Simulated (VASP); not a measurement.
## Ge: single point with PBE

Crystal: Ge.

```
Ge
1.0
     0.00000    2.88052    2.88052
     2.88052    0.00000    2.88052
     2.88052    2.88052    0.00000
Ge
2
Cartesian
  0.0000 0.0000 0.0000
  1.4403 1.4403 1.4403
```

```yaml
Program: VASP 6.6.1
Task: single point
Functional: PBE
Potentials_or_basis: VASP PAW PBE potentials, release 64 (Ge_d)
Cutoff: 500 eV
k_mesh: 12 × 12 × 12
Occupations: gaussian, width 0.1 eV
Spin: no spin polarisation
```

```yaml
Pressure: -0.1 GPa
Band_gap_on_the_k_mesh: zero (filled and empty bands touch)
```

Levels at points of the mesh, in eV from the Fermi level:
```csv
k point,band 10,band 11,band 12,band 13,band 14,band 15,band 16,band 17,band 18,band 19
"(0.00, 0.00, 0.00)",-24.50,-12.35,-0.43,0.02,0.02,0.02,2.55,2.55,2.55,6.32
"(0.50, 0.00, 0.00)",-24.48,-10.39,-7.34,-1.30,-1.30,0.05,3.74,3.74,7.12,10.25
"(0.50, 0.50, 0.00)",-24.46,-8.67,-8.67,-2.87,-2.87,0.84,0.84,9.09,9.09,11.10
```

It took 92 s on 1 thread of Intel(R) Xeon(R) Processor (Emerald Rapids), on a shared host, peak memory 0.2 GiB.

Caveat: semilocal functionals underestimate gaps, and a narrow one can read as zero.
